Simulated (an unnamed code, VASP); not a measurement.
**SiSe3: VASP beside the unnamed code**

```
CELL_PARAMETERS angstrom
10.53458 0.00000 0.00000
-5.26729 9.12321 0.00000
0.00000 0.00000 4.85189
ATOMIC_POSITIONS crystal
Si 0.50000 0.00000 0.00000
Si 0.50000 0.50000 0.00000
Si 0.00000 0.50000 0.00000
Se 0.50000 0.00000 0.50000
Se 0.50140 0.75070 0.00000
Se 0.49860 0.24930 0.00000
Se 0.24930 0.75070 0.00000
Se 0.75070 0.24930 0.00000
Se 0.50000 0.50000 0.50000
Se 0.24930 0.49860 0.00000
Se 0.75070 0.50140 0.00000
Se 0.00000 0.50000 0.50000
```

Alike in both runs: functional PBE; k mesh 3 × 3 × 4; occupations gaussian, width 0.1 eV; no spin polarisation.

The unnamed code relaxed the structure, and its values are those at the end. VASP's run is a single point on that final structure, the one shown.

|  | VASP | unnamed code |
| --- | --- | --- |
| version | VASP 6.6.1 | unnamed code |
| potentials or method | VASP PAW PBE potentials, release 64 (Si, Se) | scalar-relativistic, plane waves, PAW |
| plane-wave cutoff (eV) | 520 | 420 |
| valence electrons in the cell | 66 | 156 |

|  | VASP | unnamed code | unnamed code less VASP |
| --- | --- | --- | --- |
| gap on the k mesh at the Fermi level (eV) | none | none | - |
| pressure (GPa) | 0.1 | 0.0 | -0.03 |

A gap of «none» marks a metal or a gap that the smearing closes. VASP's potentials hold 66 valence electrons a cell and the unnamed code's 156, so a difference there can come from the potentials and not from the codes.

How long it took:

- unnamed code: 225 s of wall time on 1 thread of an Arm Neoverse V1, started by `dft run input.yaml --threads 1 --pin off --max-ram 2560MiB --backend cpu --events-out ev --progress --plain --runs-dir out`.

Each run was timed once on a shared host, so it is rough. The unnamed code's time covers its whole relaxation, of 7 steps. The unnamed code was a development build.
